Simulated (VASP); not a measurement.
# LaBe2 (P3m1) in VASP: notebook, part 2 of 2

VASP 6.6.1. Earlier steps stand in the parts before.

### 4 Single point, PBE

This run uses another cell than the first one, of 20.30 Å³/atom.

Contents of INCAR:

```
SYSTEM = LaBe2
ALGO     = Normal         ! electronic algorithm
EDIFF    = 1E-6           ! SCF threshold, eV
ENCUT    = 600            ! plane-wave cutoff, eV
GGA      = PE             ! functional
GGA_COMPAT= .FALSE.      
ISIF     = 2              ! what is computed and relaxed
ISMEAR   = 0              ! smearing method
LASPH    = .TRUE.         ! aspherical terms in the spheres
LCHARG   = .TRUE.         ! write CHGCAR
LELF     = .TRUE.         ! ELF
LMAXMIX  = 6              ! l up to which the mixer works
LREAL    = .FALSE.        ! projectors in reciprocal space
LVHAR    = .TRUE.       
LWAVE    = .FALSE.        ! write WAVECAR
NBANDS   = 24             ! bands
NELM     = 200            ! most SCF steps
PREC     = Accurate       ! precision mode
SIGMA    = 0.1            ! smearing width, eV
```

Contents of KPOINTS:

```
k-points
0
G
  6 6 2
  0 0 0
```

Contents of POSCAR:

```
LaBe2
1.0
    4.1313858827      0.0000000000      0.0000000000
   -2.0656929413      3.5778851272      0.0000000000
    0.0000000000      0.0000000000      8.2385953526
La Be
2 4
Direct
    0.0000000000      0.0000000000      0.7296146692
    0.3333333333      0.6666666667      0.1220746361
    0.5006898880      0.4993101120      0.4548020296
    0.5006898880      0.0013797760      0.4548020296
    0.9986202240      0.4993101120      0.4548020296
    0.0000000000      0.0000000000      0.3673241559
```

Potentials or basis: VASP PAW PBE potentials, release 64 (La, Be).

On the command line:

```
cat potpaw_PBE.64/La/POTCAR potpaw_PBE.64/Be/POTCAR > POTCAR
mpirun -np 1 vasp_std > vasp.out
```

OUTCAR:

```text
SYSTEM = LaBe2
   EDIFF = 1E-6
   ENCUT = 600
   GGA = PE
   ISIF = 2
   ISMEAR = 0
   LASPH = .TRUE.
   LREAL = .FALSE.
   NELM = 200
   PREC = Accurate

 ion  position               nearest neighbor table
   1  0.000  0.000  0.730-   6 2.98
   2  0.333  0.667  0.122-   4 2.99   5 2.99   3 2.99
   3  0.501  0.499  0.455-   4 2.06   5 2.06   4 2.07   5 2.07   6 2.19   6 2.19   2 2.99
   4  0.501  0.001  0.455-   3 2.06   5 2.06   3 2.07   5 2.07   6 2.19   6 2.19   2 2.99
   5  0.999  0.499  0.455-   4 2.06   3 2.06   4 2.07   3 2.07   6 2.19   6 2.19   2 2.99
   6  0.000  0.000  0.367-   5 2.19   5 2.19   3 2.19   3 2.19   4 2.19   4 2.19   1 2.98

  LATTYP: Found a hexagonal cell.
 ALAT       =     4.1313858827
 C/A-ratio  =     1.9941481107

  Lattice vectors:

 A1 = (   4.1313858827,   0.0000000000,   0.0000000000)
 A2 = (  -2.0656929413,   3.5778851272,   0.0000000000)
 A3 = (   0.0000000000,   0.0000000000,   8.2385953526)

Analysis of symmetry for initial positions (statically):
=====================================================================
 Subroutine PRICEL returns:
 Original cell was already a primitive cell.

 Routine SETGRP: Setting up the symmetry group for a
 hexagonal supercell.

 Subroutine GETGRP returns: Found  6 space group operations
 (whereof  6 operations were pure point group operations)
 out of a pool of 24 trial point group operations.

The static configuration has the point symmetry C_3v.

Analysis of symmetry for dynamics (positions and initial velocities):
=====================================================================
 Subroutine PRICEL returns:
 Original cell was already a primitive cell.

 Routine SETGRP: Setting up the symmetry group for a
 hexagonal supercell.

[... 119 lines left out ...]
   IMIX   =      4    mixing-type and parameters
     AMIX     =   0.40;   BMIX     =  1.00
     AMIX_MAG =   1.60;   BMIX_MAG =  1.00
  volume/ion in A,a.u.               =      20.30       136.97
  Fermi-wavevector in a.u.,A,eV,Ry     =   1.026259  1.939348 14.329747  1.053207
  Thomas-Fermi vector in A             =   2.160142
   LORBIT       =      0    0 simple, 1 ext, 2 COOP (PROOUT), +10 PAW based schemes
   GGA     = PE    functional components
   LHFCALC =     F    Hartree Fock is set to
   AEXX    =    0.0000 exact exchange contribution
   IVDW    =     0    specifies the selected vdW correction
   LEPSILON=     F    determine dielectric tensor
   LRPA    =     F    only Hartree local field effects (RPA)
 non-spin polarized calculation
 Gauss-broadening in eV      SIGMA  =   0.10
  energy-cutoff  :      600.00
  volume of cell :      121.78
 maximum number of plane-waves:      4083
 NGX is ok and might be reduce to    36

 number of electron      29.9999998 magnetization

 Free energy of the ion-electron system (eV)
  ---------------------------------------------------
  ext. energy  EPLUGINS =         0.00000000
  ---------------------------------------------------
  free energy    TOTEN  =       -24.41978788 eV

  energy without entropy =      -24.40107302  energy(sigma->0) =      -24.41043045

 E-fermi :   5.9980     XC(G=0):  -9.2888

 val. band max:        5.9162277681   @ k =   0.3333   0.1667   0.0000
 cond. band min:       6.0331892220   @ k =   0.1667   0.1667   0.5000
 fundamental gap:      0.1169614538
 Fermi energy:         5.9979796037

 k-point     1 :       0.0000    0.0000    0.0000
  band No.  band energies     occupation
      1     -26.9375      2.00000
      2     -26.8666      2.00000
      3     -10.8795      2.00000
      4     -10.4821      2.00000
      5     -10.4337      2.00000
      6     -10.4337      2.00000
[... 367 lines left out ...]
     23       7.6938      0.00000
     24       7.8833      0.00000

------------------------ aborting loop because EDIFF is reached ----------------------------------------

  FORCE on cell =-STRESS in cart. coord.  units (eV):
  Direction    XX          YY          ZZ          XY          YZ          ZX
  --------------------------------------------------------------------------------------
  -------------------------------------------------------------------------------------
  Total        0.0391815      0.0391815     -0.6776193      0.0000000      0.0000000      0.0000000
  in kB        0.5154847      0.5154847     -8.9149929      0.0000000      0.0000000      0.0000000
  external PRESSURE =      -2.6280078 kB  Pullay stress =       0.0000000 kB

 VOLUME and BASIS-vectors are now :
 -----------------------------------------------------------------------------
  energy-cutoff  :      600.00
  volume of cell :      121.78
      direct lattice vectors                 reciprocal lattice vectors
     4.131385883  0.000000000  0.000000000     0.242049527  0.139747360  0.000000000
    -2.065692941  3.577885127  0.000000000     0.000000000  0.279494719  0.000000000
     0.000000000  0.000000000  8.238595353     0.000000000  0.000000000  0.121379915

 POSITION                                       TOTAL-FORCE (eV/Angst)
 -----------------------------------------------------------------------------------
      0.00000      0.00000      6.01100        -0.000000     -0.000000     -0.163381
     -0.00000      2.38526      1.00572        -0.000000     -0.000000      0.193240
      1.03712      1.78647      3.74693        -0.040446      0.023351     -0.049729
      2.06569      0.00494      3.74693        -0.000000     -0.046703     -0.049729
      3.09426      1.78647      3.74693         0.040446      0.023351     -0.049729
      0.00000      0.00000      3.02624        -0.000000     -0.000000      0.119328
 -----------------------------------------------------------------------------------
    total drift:                                0.000000     -0.000000      0.000460

  FREE ENERGIE OF THE ION-ELECTRON SYSTEM (eV)
  ---------------------------------------------------
  free  energy   TOTEN  =       -24.4197878832 eV

  energy  without entropy=      -24.4010730177  energy(sigma->0) =      -24.41043045
```

It took 1.9 min on 1 thread of Intel Xeon 8481C, shared host; peak memory 0.31 GiB.

Results:

```
Free energy   : -24.4198 eV
Pressure      : -0.3 GPa
Largest force : 0.193 eV/Å
```

Forces on the atoms (eV/Å):
```
La   0.000  0.000 -0.163
La   0.000  0.000  0.193
Be  -0.040  0.023 -0.050
Be   0.000 -0.047 -0.050
Be   0.040  0.023 -0.050
Be   0.000  0.000  0.119
```

Stress tensor (GPa, compression positive):
```
 0.05  0.00  0.00
 0.00  0.05  0.00
 0.00  0.00 -0.89
```

Caveat: the k points lie up to 0.38 Å⁻¹ apart; spin-orbit coupling is left out, which moves the levels of the heavy elements.

### 5 Single point, PBE

This run uses another cell than the first one, of 20.30 Å³/atom.

Contents of INCAR:

```
ALGO = Normal ; EDIFF = 1E-6
ENCUT = 600 ; GGA = PE
GGA_COMPAT = False ; ISIF = 2
ISMEAR = 0 ; LASPH = True
LCHARG = False ; LMAXMIX = 6
LREAL = False ; LWAVE = False
NBANDS = 24 ; NELM = 200
PREC = Accurate ; SIGMA = 0.2
```

Contents of KPOINTS:

```
k-points
0
Gamma
  4 4 3
```

POSCAR is that of step 4.

Potentials or basis: VASP PAW PBE potentials, release 64 (La, Be).

On the command line:

```
cat potpaw_PBE.64/La/POTCAR potpaw_PBE.64/Be/POTCAR > POTCAR
mpirun -np 1 vasp_std > vasp.out
```

OUTCAR:

```text
EDIFF = 1E-6
   ENCUT = 600
   GGA = PE
   ISIF = 2
   ISMEAR = 0
   LASPH = True
   LREAL = False
   NELM = 200
   PREC = Accurate

 ion  position               nearest neighbor table
   1  0.000  0.000  0.730-   6 2.98
   2  0.333  0.667  0.122-   4 2.99   5 2.99   3 2.99
   3  0.501  0.499  0.455-   4 2.06   5 2.06   4 2.07   5 2.07   6 2.19   6 2.19   2 2.99
   4  0.501  0.001  0.455-   3 2.06   5 2.06   3 2.07   5 2.07   6 2.19   6 2.19   2 2.99
   5  0.999  0.499  0.455-   4 2.06   3 2.06   4 2.07   3 2.07   6 2.19   6 2.19   2 2.99
   6  0.000  0.000  0.367-   5 2.19   5 2.19   3 2.19   3 2.19   4 2.19   4 2.19   1 2.98

  LATTYP: Found a hexagonal cell.
 ALAT       =     4.1313858827
 C/A-ratio  =     1.9941481107

  Lattice vectors:

 A1 = (   4.1313858827,   0.0000000000,   0.0000000000)
 A2 = (  -2.0656929413,   3.5778851272,   0.0000000000)
 A3 = (   0.0000000000,   0.0000000000,   8.2385953526)

Analysis of symmetry for initial positions (statically):
=====================================================================
 Subroutine PRICEL returns:
 Original cell was already a primitive cell.

 Routine SETGRP: Setting up the symmetry group for a
 hexagonal supercell.

 Subroutine GETGRP returns: Found  6 space group operations
 (whereof  6 operations were pure point group operations)
 out of a pool of 24 trial point group operations.

The static configuration has the point symmetry C_3v.

Analysis of symmetry for dynamics (positions and initial velocities):
=====================================================================
 Subroutine PRICEL returns:
 Original cell was already a primitive cell.

 Routine SETGRP: Setting up the symmetry group for a
 hexagonal supercell.

 Subroutine GETGRP returns: Found  6 space group operations
[... 112 lines left out ...]
   IALGO  =     38    algorithm
   IMIX   =      4    mixing-type and parameters
     AMIX     =   0.40;   BMIX     =  1.00
     AMIX_MAG =   1.60;   BMIX_MAG =  1.00
  volume/ion in A,a.u.               =      20.30       136.97
  Fermi-wavevector in a.u.,A,eV,Ry     =   1.026259  1.939348 14.329747  1.053207
  Thomas-Fermi vector in A             =   2.160142
   LORBIT       =      0    0 simple, 1 ext, 2 COOP (PROOUT), +10 PAW based schemes
   GGA     = PE    functional components
   LHFCALC =     F    Hartree Fock is set to
   AEXX    =    0.0000 exact exchange contribution
   IVDW    =     0    specifies the selected vdW correction
   LEPSILON=     F    determine dielectric tensor
   LRPA    =     F    only Hartree local field effects (RPA)
 non-spin polarized calculation
 Gauss-broadening in eV      SIGMA  =   0.20
  energy-cutoff  :      600.00
  volume of cell :      121.78
 maximum number of plane-waves:      4083
 NGX is ok and might be reduce to    36

 number of electron      29.9999998 magnetization

 Free energy of the ion-electron system (eV)
  ---------------------------------------------------
  ext. energy  EPLUGINS =         0.00000000
  ---------------------------------------------------
  free energy    TOTEN  =       -24.46760013 eV

  energy without entropy =      -24.38026613  energy(sigma->0) =      -24.42393313

 E-fermi :   6.0200     XC(G=0):  -9.2912

 val. band max:        5.9656227200   @ k =   0.2500   0.2500   0.0000
 cond. band min:       6.0975282078   @ k =   0.5000  -0.0000   0.3333
 fundamental gap:      0.1319054879
 Fermi energy:         6.0199585225

 k-point     1 :       0.0000    0.0000    0.0000
  band No.  band energies     occupation
      1     -26.9230      2.00000
      2     -26.8759      2.00000
      3     -10.8794      2.00000
      4     -10.4821      2.00000
      5     -10.3983      2.00000
      6     -10.3983      2.00000
[... 232 lines left out ...]
     23       7.7129      0.00000
     24       7.7922      0.00000

------------------------ aborting loop because EDIFF is reached ----------------------------------------

  FORCE on cell =-STRESS in cart. coord.  units (eV):
  Direction    XX          YY          ZZ          XY          YZ          ZX
  --------------------------------------------------------------------------------------
  -------------------------------------------------------------------------------------
  Total        0.2056362      0.2056362     -0.0329984      0.0000000     -0.0000000      0.0000000
  in kB        2.7054205      2.7054205     -0.4341379      0.0000000     -0.0000000      0.0000000
  external PRESSURE =       1.6589011 kB  Pullay stress =       0.0000000 kB

 VOLUME and BASIS-vectors are now :
 -----------------------------------------------------------------------------
  energy-cutoff  :      600.00
  volume of cell :      121.78
      direct lattice vectors                 reciprocal lattice vectors
     4.131385883  0.000000000  0.000000000     0.242049527  0.139747360  0.000000000
    -2.065692941  3.577885127  0.000000000     0.000000000  0.279494719  0.000000000
     0.000000000  0.000000000  8.238595353     0.000000000  0.000000000  0.121379915

 POSITION                                       TOTAL-FORCE (eV/Angst)
 -----------------------------------------------------------------------------------
      0.00000      0.00000      6.01100         0.000000     -0.000000     -0.029654
     -0.00000      2.38526      1.00572         0.000000      0.000000      0.057983
      1.03712      1.78647      3.74693        -0.014183      0.008188      0.002696
      2.06569      0.00494      3.74693        -0.000000     -0.016377      0.002696
      3.09426      1.78647      3.74693         0.014183      0.008188      0.002696
      0.00000      0.00000      3.02624         0.000000      0.000000     -0.036418
 -----------------------------------------------------------------------------------
    total drift:                                0.000000     -0.000000      0.000152

  FREE ENERGIE OF THE ION-ELECTRON SYSTEM (eV)
  ---------------------------------------------------
  free  energy   TOTEN  =       -24.4676001264 eV

  energy  without entropy=      -24.3802661339  energy(sigma->0) =      -24.42393313
```

OSZICAR:

```text
N       E                     dE             d eps       ncg     rms          rms(c)
DAV:   1     0.320938590940E+03    0.32094E+03   -0.11443E+04   432   0.171E+03
DAV:   2     0.152285695684E+02   -0.30571E+03   -0.29514E+03   656   0.298E+02
DAV:   3    -0.265114181236E+02   -0.41740E+02   -0.41125E+02   624   0.154E+02
DAV:   4    -0.291724373605E+02   -0.26610E+01   -0.26239E+01   864   0.300E+01
DAV:   5    -0.294143716529E+02   -0.24193E+00   -0.24077E+00   744   0.879E+00    0.665E+00
DAV:   6    -0.245303777620E+02    0.48840E+01   -0.30112E+01   640   0.193E+01    0.318E+00
DAV:   7    -0.244563119809E+02    0.74066E-01   -0.40306E+00   808   0.146E+01    0.139E+00
DAV:   8    -0.244659060411E+02   -0.95941E-02   -0.24005E-01   768   0.363E+00    0.698E-01
DAV:   9    -0.244676507086E+02   -0.17447E-02   -0.28824E-02   848   0.117E+00    0.230E-01
DAV:  10    -0.244675626114E+02    0.88097E-04   -0.42811E-03   696   0.418E-01    0.673E-02
DAV:  11    -0.244675821963E+02   -0.19585E-04   -0.10401E-03   864   0.244E-01    0.294E-02
DAV:  12    -0.244675919893E+02   -0.97931E-05   -0.90786E-05   720   0.618E-02    0.165E-02
DAV:  13    -0.244675996223E+02   -0.76330E-05   -0.20348E-05   864   0.405E-02    0.464E-03
DAV:  14    -0.244676001264E+02   -0.50406E-06   -0.26626E-06   560   0.116E-02
   1 F= -.24467600E+02 E0= -.24423933E+02  d E =-.873340E-01
```

It took 62 s on 1 thread of Intel Xeon 8481C, shared host; peak memory 0.3 GiB.

What came out:

```yaml
Free_energy: -24.4676 eV
Pressure: 0.2 GPa
Largest_force: 0.058 eV/Å
```

Forces in eV/Å, atoms in the order of the input:
```
La   0.000  0.000 -0.030
La   0.000  0.000  0.058
Be  -0.014  0.008  0.003
Be   0.000 -0.016  0.003
Be   0.014  0.008  0.003
Be   0.000  0.000 -0.036
```

Stress tensor (GPa, compression positive):
```
 0.27  0.00  0.00
 0.00  0.27  0.00
 0.00  0.00 -0.04
```

Caveat: the k points lie up to 0.44 Å⁻¹ apart; spin-orbit coupling is left out, which moves the levels of the heavy elements.

### 6 Overview

| task | cell | k mesh | cutoff (eV) | smearing | gap on the mesh (eV) | pressure (GPa) | largest force (eV/Å) |
| --- | --- | --- | --- | --- | --- | --- | --- |
| single point | a = 4.090, b = 4.090, c = 7.909 Å, angles 90.0, 90.0, 120.0°, 6 atoms, atomic positions A | 12 × 12 × 6 | 520 | gaussian 0.01 eV | none | 2.4 | 0.01 |
| relaxation of cell and atoms | relaxed from a = 4.131, b = 4.131, c = 8.239 Å, angles 90.0, 90.0, 120.0°, 6 atoms, atomic positions B | 12 × 12 × 6 | 600 | gaussian 0.01 eV | none | 0.0 | 0.01 |
| single point | a = 4.131, b = 4.131, c = 8.239 Å, angles 90.0, 90.0, 120.0°, 6 atoms, atomic positions B | 6 × 6 × 2 | 600 | gaussian 0.1 eV | - | -0.3 | 0.19 |
| single point | a = 4.131, b = 4.131, c = 8.239 Å, angles 90.0, 90.0, 120.0°, 6 atoms, atomic positions B | 4 × 4 × 3 | 600 | gaussian 0.2 eV | - | 0.2 | 0.06 |

Alike in all rows: level PBE; potentials or basis VASP PAW PBE potentials, release 64 (La, Be); no spin polarisation.

Caveats: some runs use coarse meshes; spin-orbit coupling is left out, which moves the levels of the heavy elements.

Total energies depend on the potentials used, so only differences within one code and one set of settings carry meaning.
